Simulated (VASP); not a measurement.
The system is Si.

```
Si
1.0
     0.00000    2.60902    2.53192
     2.60902    0.00000    2.53192
     2.60902    2.60902    0.00000
Si
2
Direct
  0.00000 0.00000 0.00000
  0.25000 0.25000 0.25000
```

| Item | Value |
| --- | --- |
| Program | VASP 6.6.1 |
| Task | relaxation of cell and atoms |
| Functional | PBE |
| Potentials or basis | VASP PAW PBE potentials, release 64 (Si) |
| Cutoff | 500 eV |
| k mesh | 6 × 6 × 6 |
| Occupations | gaussian, width 0.01 eV |
| Spin | no spin polarisation |

At the start: pressure 21.9 GPa; volume 17.23 Å³/atom.

Q: How do energy, volume and symmetry change on relaxing?

A: Over 6 steps the energy falls by 192.8 meV/atom and the volume is 20.45 Å³/atom (+18.6 %); space group I4_1/amd (No. 141, to 0.1 Å) before, Fd-3m (No. 227, to 0.1 Å).

Step by step:
```csv
step,energy change (eV),largest force (eV/Å),pressure (GPa),volume (Å³)
1,0.0000,0.0000,21.85,34.47
2,-0.1523,0.0000,-9.65,47.57
3,-0.3811,0.0000,-0.28,41.03
4,-0.3812,0.0000,0.03,40.89
5,-0.3846,0.0000,0.04,40.89
6,-0.3857,0.0000,0.05,40.89
```

Final structure:
```
Si
1.0
     0.00000    2.73403    2.73520
     2.73403    0.00000    2.73520
     2.73403    2.73403    0.00000
Si
2
Direct
  0.00000 0.00000 0.00000
  0.25000 0.25000 0.25000
```

Caveat: the volume moved by over 15 % at a fixed basis, so the end points are rough.

Run time: the PBE cell relaxation behind this (2 atoms in its input) took 35 s of wall time on one MPI rank of Intel Xeon 8481C. The command was `mpirun -np 1 vasp_std > vasp.out`. The host was shared, so the time is rough.
